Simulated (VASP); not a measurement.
The system is Cu.

```xyz
1
Lattice="0.0000 1.8100 1.8100 1.8100 0.0000 1.8100 1.8100 1.8100 0.0000" Properties=species:S:1:pos:R:3 pbc="T T T"
Cu    0.0000    0.0000    0.0000
```

```yaml
Program: VASP 6.6.1
Task: relaxation of cell and atoms
Functional: PBEsol
Potentials_or_basis: VASP PAW PBE potentials, release 64 (Cu)
Cutoff: 600 eV
k_mesh: 20 × 20 × 20
Occupations: methfessel-paxton, width 0.1 eV
Spin: no spin polarisation
```

At the start: pressure -6.3 GPa; volume 11.86 Å³/atom.

Where does the relaxation end?

Over 3 steps the energy falls by 10.2 meV/atom and the volume is 11.36 Å³/atom (-4.2 %); space group Fm-3m (No. 225, to 0.1 Å) before and after.

The path:
```
step  energy change (eV)  largest force (eV/Å)  pressure (GPa)  volume (Å³)
   1              0.0000                0.0000           -6.28        11.86
   2             -0.0063                0.0000            4.43        11.08
   3             -0.0102                0.0000           -0.01        11.36
```

Final structure:
```cif
data_structure
_symmetry_space_group_name_H-M 'P 1'
_symmetry_Int_Tables_number 1
_cell_length_a 2.5236
_cell_length_b 2.5236
_cell_length_c 2.5236
_cell_angle_alpha 60.000
_cell_angle_beta 60.000
_cell_angle_gamma 60.000
_cell_volume 11.36
loop_
_atom_site_label
_atom_site_type_symbol
_atom_site_fract_x
_atom_site_fract_y
_atom_site_fract_z
_atom_site_occupancy
Cu1 Cu 0.00000 0.00000 0.00000 1
```

Caveat: the PAW data sets were made with another functional, which shifts forces and pressure a little.

Cost: the PBEsol cell relaxation behind this took 24 s (wall time) on one MPI rank of Intel Xeon 6975P-C (Granite Rapids). Command: `mpirun -np 1 vasp_std > vasp.out`. The host was shared with other jobs, which can slow a run.
